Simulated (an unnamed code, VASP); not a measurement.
## Rb in VASP and in the unnamed code

```
CELL_PARAMETERS angstrom
5.11570 0.00000 0.00000
-2.55785 4.43033 0.00000
0.00000 0.00000 16.87988
ATOMIC_POSITIONS crystal
Rb 0.00000 0.00000 0.00000
Rb 0.00000 0.00000 0.50000
Rb 0.33333 0.66667 0.25000
Rb 0.66667 0.33333 0.75000
```

Alike in both runs: functional BLYP; k mesh 7 × 7 × 2; occupations fermi-dirac, width 0.1 eV; no spin polarisation.

The unnamed code relaxed the structure, and its values are those at the end. VASP's run is a single point on that final structure, the one shown.

|  | VASP | unnamed code |
| --- | --- | --- |
| version | VASP 6.6.1 | unnamed code |
| potentials or method | VASP PAW PBE potentials, release 64 (Rb_sv) | plane waves (420 eV) with PAW, scalar-relativistic |
| plane-wave cutoff (eV) | 520 | 420 |
| valence electrons in the cell | 36 | 36 |

|  | VASP | unnamed code | unnamed code less VASP |
| --- | --- | --- | --- |
| pressure (GPa) | 0.0 | 0.0 | 0.00 |

VASP's potentials were made for PBE, not for BLYP. The functional is the same, so the differences come from potentials, cutoffs and numerics.
